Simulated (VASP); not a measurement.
Here is a VASP 6.6.1 calculation.

INCAR

```
SYSTEM = HfBrF3
PREC = Accurate ; ENCUT = 600
EDIFF = 1E-6 ; ISMEAR = 0
SIGMA = 0.02 ; LREAL = .FALSE.
LASPH = .TRUE. ; NELM = 120
ALGO = Normal ; ISIF = 2
LWAVE = .FALSE. ; LCHARG = .FALSE.
GGA = PE ; NBANDS = 27
GGA_COMPAT = .FALSE.
```

The input KPOINTS:

```
Automatic mesh
0
G
  6 6 6
  0 0 0
```

POSCAR

```
HfBrF3
1.0
    4.2209301547      0.0000000000      0.0000000000
    0.0000000000      4.2209301547      0.0000000000
    0.0000000000      0.0000000000      4.2209301547
Hf Br F
1 1 3
Direct
    0.0000000000      0.0000000000      0.0000000000
    0.5000000000      0.5000000000      0.5000000000
    0.0000000000      0.0000000000      0.5000000000
    0.0000000000      0.5000000000      0.0000000000
    0.5000000000      0.0000000000      0.0000000000
```

Potentials or basis: VASP PAW PBE potentials, release 64 (Hf_pv, Br, F).

Command:

```sh
$ cat potpaw_PBE.64/Hf_pv/POTCAR potpaw_PBE.64/Br/POTCAR potpaw_PBE.64/F/POTCAR > POTCAR
$ mpirun -np 1 vasp_std > vasp.out
```

Task: What does it give for the pressure?

Result: -1.9 GPa.

Task: Predict the band gap on the k mesh.

Result: 0.63 eV.

Caveat: semilocal functionals underestimate gaps, and a narrow one can read as zero; spin-orbit coupling is left out, which moves the levels of the heavy elements. A k mesh can miss the band edges.

The PBE single point behind this (5 atoms in its input) took 64 s on one MPI rank of Intel Xeon (Emerald Rapids). The host was shared, so the time is rough.
